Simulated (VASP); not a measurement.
A run of VASP 6.6.1 is set up as follows.

Contents of INCAR:

```
PREC = Accurate
ENCUT = 520
EDIFF = 1E-6
ISMEAR = -1
SIGMA = 0.1
LREAL = False
LASPH = True
NELM = 60
ALGO = Normal
ISIF = 2
LWAVE = False
LCHARG = False
GGA = PS
NBANDS = 56
```

The input KPOINTS:

```
Automatic mesh
0
Gamma
  6 6 6
```

Contents of POSCAR:

```
Al2VSe4
1.0
    0.0000000000      5.2660227648      5.2660227648
    5.2660227648      0.0000000000      5.2660227648
    5.2660227648      5.2660227648      0.0000000000
Al V Se
4 2 8
Direct
    0.0000000000      0.0000000000      0.0000000000
    0.5000000000      0.0000000000      0.0000000000
    0.0000000000      0.0000000000      0.5000000000
    0.0000000000      0.5000000000      0.0000000000
    0.3750000000      0.3750000000      0.3750000000
    0.6250000000      0.6250000000      0.6250000000
    0.2444988381      0.2444988381      0.2444988381
    0.2334965144      0.7555011619      0.7555011619
    0.2444988381      0.2444988381      0.7665034856
    0.7555011619      0.2334965144      0.7555011619
    0.7665034856      0.2444988381      0.2444988381
    0.7555011619      0.7555011619      0.7555011619
    0.2444988381      0.7665034856      0.2444988381
    0.7555011619      0.7555011619      0.2334965144
```

Potentials or basis: VASP PAW PBE potentials, release 64 (Al, V_sv, Se).

Run with:

```bash
$ cat potpaw_PBE.64/Al/POTCAR potpaw_PBE.64/V_sv/POTCAR potpaw_PBE.64/Se/POTCAR > POTCAR
$ mpirun -np 1 vasp_std > vasp.out
```

Q: What does it give for the pressure?

A: 0.2 GPa.

Q: What does it give for the band gap on the k mesh?

A: Zero (bands 43 and 44 overlap by 0.40 eV).

Caveat: the PAW data sets were made with another functional, which shifts forces and pressure a little; the run has no spin polarisation. With open d or f shells a metallic result of PBEsol can be an artefact of self-interaction; +U or a hybrid may open a gap.

Run time: the PBEsol single point behind this (14 atoms in its input) took 6.3 min (wall time) on one MPI rank of Intel Xeon Platinum 8259CL (Skylake/Cascade Lake). The host was shared with other jobs, which can slow a run.
